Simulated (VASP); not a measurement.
# CsNiSn (P4/mmm) in VASP: a series of runs, part 2 of 2

VASP 6.6.1.

### 4 Single point, PBE, collinear spin, ferromagnetic start

Input file INCAR:

```
ALGO = Normal ; EDIFF = 1E-6
ENCUT = 520 ; GGA = PE
ISIF = 2 ; ISMEAR = 0
ISPIN = 2 ; LASPH = T
LCHARG = T ; LELF = T
LMAXMIX = 4 ; LORBIT = 11
LREAL = F ; LVHAR = T
LWAVE = F ; MAGMOM = 0 2 0
NBANDS = 28 ; NELM = 150
PREC = Accurate ; SIGMA = 0.1
```

Input file KPOINTS:

```
k-points
0
Gamma
  4 4 4
```

Input file POSCAR:

```
CsNiSn
1.0
    3.6424131191      0.0000000000      0.0000000000
    0.0000000000      3.6424131191      0.0000000000
    0.0000000000      0.0000000000      7.2240847816
Cs Ni Sn
1 1 1
Direct
    0.0000000000      0.0000000000      0.0000000000
    0.5000000000      0.5000000000      0.5000000000
    0.0000000000      0.0000000000      0.5000000000
```

Potentials or basis: VASP PAW PBE potentials, release 64 (Cs_sv, Ni, Sn_d).

The run is started by

```sh
cat potpaw_PBE.64/Cs_sv/POTCAR potpaw_PBE.64/Ni/POTCAR potpaw_PBE.64/Sn_d/POTCAR > POTCAR
mpirun -np 1 vasp_std > vasp.out
```

OUTCAR:

```text
EDIFF = 1E-6
   ENCUT = 520
   GGA = PE
   ISIF = 2
   ISMEAR = 0
   ISPIN = 2
   LASPH = T
   LORBIT = 11
   LREAL = F
   NELM = 150
   PREC = Accurate

 ion  position               nearest neighbor table
   1  0.000  0.000  0.000-
   2  0.500  0.500  0.500-   3 2.58   3 2.58   3 2.58   3 2.58
   3  0.000  0.000  0.500-   2 2.58   2 2.58   2 2.58   2 2.58

  LATTYP: Found a simple tetragonal cell.
 ALAT       =     3.6424131191
 C/A-ratio  =     1.9833238420

  Lattice vectors:

 A1 = (   3.6424131191,   0.0000000000,   0.0000000000)
 A2 = (   0.0000000000,   3.6424131191,   0.0000000000)
 A3 = (   0.0000000000,   0.0000000000,   7.2240847816)

Analysis of symmetry for initial positions (statically):
=====================================================================
 Subroutine PRICEL returns:
 Original cell was already a primitive cell.

 Routine SETGRP: Setting up the symmetry group for a
 simple tetragonal supercell.

 Subroutine GETGRP returns: Found 16 space group operations
 (whereof 16 operations were pure point group operations)
 out of a pool of 16 trial point group operations.

The static configuration has the point symmetry D_4h.

Analysis of symmetry for dynamics (positions and initial velocities):
=====================================================================
 Subroutine PRICEL returns:
 Original cell was already a primitive cell.

 Routine SETGRP: Setting up the symmetry group for a
 simple tetragonal supercell.

 Subroutine GETGRP returns: Found 16 space group operations
 (whereof 16 operations were pure point group operations)
 out of a pool of 16 trial point group operations.

The dynamic configuration has the point symmetry D_4h.

Analysis of structural, dynamic, and magnetic symmetry:
=====================================================================
 Subroutine PRICEL returns:
 Original cell was already a primitive cell.
[... 147 lines left out ...]
  ---------------------------------------------------
  free energy    TOTEN  =        -9.41933074 eV

  energy without entropy =       -9.40147797  energy(sigma->0) =       -9.41040436

 E-fermi :   4.6797     XC(G=0):  -8.9781

 val. band max:        4.6610251216   @ k =   0.2500   0.2500   0.2500
 cond. band min:       4.7169888841   @ k =   0.2500   0.2500   0.0000
 fundamental gap:      0.0559637625
 Fermi energy:         4.6796785402

 spin component 1

 k-point     1 :       0.0000    0.0000    0.0000
  band No.  band energies     occupation
      1     -19.3313      1.00000
      2     -16.6265      1.00000
      3     -16.5148      1.00000
      4     -16.5148      1.00000
      5     -16.4948      1.00000
      6     -16.4898      1.00000
[... 547 lines left out ...]
     27      13.4589      0.00000
     28      15.1090      0.00000
 Fermi energy:         4.6796785402

 spin component 2

 k-point     1 :       0.0000    0.0000    0.0000
  band No.  band energies     occupation
      1     -19.3313      1.00000
      2     -16.6265      1.00000
      3     -16.5148      1.00000
      4     -16.5148      1.00000
      5     -16.4947      1.00000
      6     -16.4898      1.00000
[... 547 lines left out ...]
     27      13.4590      0.00000
     28      15.1091      0.00000

------------------------ aborting loop because EDIFF is reached ----------------------------------------

  FORCE on cell =-STRESS in cart. coord.  units (eV):
  Direction    XX          YY          ZZ          XY          YZ          ZX
  --------------------------------------------------------------------------------------
  -------------------------------------------------------------------------------------
  Total        0.0303141      0.0303141      0.0911361      0.0000000     -0.0000000      0.0000000
  in kB        0.5067506      0.5067506      1.5234899      0.0000000     -0.0000000      0.0000000
  external PRESSURE =       0.8456637 kB  Pullay stress =       0.0000000 kB

 VOLUME and BASIS-vectors are now :
 -----------------------------------------------------------------------------
  energy-cutoff  :      520.00
  volume of cell :       95.84
      direct lattice vectors                 reciprocal lattice vectors
     3.642413119  0.000000000  0.000000000     0.274543268  0.000000000  0.000000000
     0.000000000  3.642413119  0.000000000     0.000000000  0.274543268  0.000000000
     0.000000000  0.000000000  7.224084782     0.000000000  0.000000000  0.138425839

 POSITION                                       TOTAL-FORCE (eV/Angst)
 -----------------------------------------------------------------------------------
      0.00000      0.00000      0.00000         0.000000      0.000000      0.000000
      1.82121      1.82121      3.61204         0.000000      0.000000      0.000000
      0.00000      0.00000      3.61204         0.000000      0.000000      0.000000
 -----------------------------------------------------------------------------------
    total drift:                                0.000000      0.000000      0.000000

  FREE ENERGIE OF THE ION-ELECTRON SYSTEM (eV)
  ---------------------------------------------------
  free  energy   TOTEN  =        -9.4193307386 eV

  energy  without entropy=       -9.4014779746  energy(sigma->0) =       -9.41040436

 total charge

# of ion       s       p       d       tot
------------------------------------------
    1        1.840   4.675   0.075   6.590
    2        0.407   0.303   8.446   9.155
    3        1.190   1.142   9.979  12.311
--------------------------------------------------
tot          3.437   6.120  18.499  28.057

 magnetization (x)

# of ion       s       p       d       tot
------------------------------------------
    1        0.000   0.000   0.000   0.000
    2       -0.000   0.000   0.000   0.000
    3        0.000   0.000   0.000   0.000
--------------------------------------------------
tot          0.000   0.000   0.000   0.000
```

OSZICAR:

```text
N       E                     dE             d eps       ncg     rms          rms(c)
DAV:   1     0.279086495357E+03    0.27909E+03   -0.14912E+04  2036   0.138E+03
DAV:   2     0.261745284984E+02   -0.25291E+03   -0.23502E+03  2024   0.360E+02
DAV:   3    -0.871962430595E+01   -0.34894E+02   -0.34020E+02  2400   0.121E+02
[... 11 lines left out ...]
DAV:  15    -0.941926860556E+01   -0.58431E-04   -0.22588E-05  2496   0.388E-02    0.269E-02
DAV:  16    -0.941930605496E+01   -0.37449E-04   -0.21224E-05  2360   0.387E-02    0.121E-02
DAV:  17    -0.941932028661E+01   -0.14232E-04   -0.10565E-05  2476   0.247E-02    0.952E-03
DAV:  18    -0.941932830753E+01   -0.80209E-05   -0.13045E-05  2364   0.297E-02    0.493E-03
DAV:  19    -0.941933043561E+01   -0.21281E-05   -0.22288E-06  2052   0.946E-03    0.268E-03
DAV:  20    -0.941933073864E+01   -0.30304E-06   -0.27721E-07  1412   0.526E-03
   1 F= -.94193307E+01 E0= -.94104044E+01  d E =-.178528E-01  mag=     0.0001
```

stdout:

```text
POSCAR found type information on POSCAR CsNiSn
 POSCAR found :  3 types and       3 ions
 scaLAPACK will be used
 LDA part: xc-table for (Slater+PW92), standard interpolation
 POSCAR, INCAR and KPOINTS ok, starting setup
 FFT: planning ... GRIDC
 FFT: planning ... GRID_SOFT
 FFT: planning ... GRID
 WAVECAR not read
 entering main loop
```

It took 62 s on 1 thread of AMD EPYC 9R45 (Zen 5), shared host; peak memory 0.25 GiB.

What came out:

| Quantity | Value |
| --- | --- |
| Free energy | -9.4193 eV |
| Pressure | 0.1 GPa |
| Net moment | 0.00 μB per cell |
| Valence electrons inside the program's atomic spheres | Cs 6.59; Ni 9.15; Sn 12.31 |

Caveat: the k points lie up to 0.43 Å⁻¹ apart; the moments typed at the start vanished in this run; spin-orbit coupling is left out, which moves the levels of the heavy elements.

### 5 Single point, PBE

Input file INCAR:

```
SYSTEM = CsNiSn
ALGO = Fast ; EDIFF = 1E-6
ENCUT = 520 ; GGA = PE
ISIF = 2 ; ISMEAR = 0
LASPH = .TRUE. ; LCHARG = .TRUE.
LELF = .TRUE. ; LREAL = .FALSE.
LVHAR = .TRUE. ; LWAVE = .FALSE.
NBANDS = 24 ; NELM = 60
PREC = Accurate ; SIGMA = 0.1
```

Input file KPOINTS:

```
k-points
0
G
  12 12 6
  0 0 0
```

Input file POSCAR:

```
CsNiSn
1.0
    3.6290977013      0.0000000000      0.0000000000
    0.0000000000      3.6290977013      0.0000000000
    0.0000000000      0.0000000000      7.2853780964
Cs Ni Sn
1 1 1
Direct
    0.0000000000      0.0000000000      0.0000000000
    0.5000000000      0.5000000000      0.5000000000
    0.0000000000      0.0000000000      0.5000000000
```

The run is started by

```sh
cat potpaw_PBE.64/Cs_sv/POTCAR potpaw_PBE.64/Ni/POTCAR potpaw_PBE.64/Sn_d/POTCAR > POTCAR
mpirun -np 1 vasp_std > vasp.out
```

It took 2 min on 1 thread of AMD EPYC 9R45 (Zen 5), shared host; peak memory 0.37 GiB.

It converged, with:

```
Free energy            : -9.4758 eV
Pressure               : 0.1 GPa
Band gap on the k mesh : zero (an odd number of electrons rules out a gap without spin polarisation)
```

Levels at points of the mesh, in eV from the Fermi level:
```
           k point  band 12  band 13  band 14  band 15  band 16  band 17  band 18  band 19  band 20  band 21
(0.00, 0.00, 0.00)    -1.79    -1.59    -1.53    -1.20    -1.20     0.03     1.25     1.99     1.99     3.06
(0.50, 0.00, 0.00)    -2.42    -2.07    -1.28    -1.20    -1.17    -0.10     1.34     1.74     4.08     4.20
(0.50, 0.50, 0.00)    -2.51    -1.52    -1.52    -1.28    -1.27    -0.63    -0.24     1.12     1.65     2.09
(0.00, 0.00, 0.50)    -2.03    -1.59    -1.25    -1.20    -1.20     0.16     1.25     1.88     1.88     4.05
(0.50, 0.00, 0.50)    -2.43    -2.39    -1.33    -1.28    -1.20     0.40     1.53     1.82     1.84     4.55
(0.50, 0.50, 0.50)    -2.62    -1.47    -1.47    -1.27    -1.10    -0.61    -0.12     0.43     0.47     2.76
```

Caveat: spin-orbit coupling is left out, which moves the levels of the heavy elements.

The gap in the log of VASP goes by the Fermi energy; the results here count the filled bands.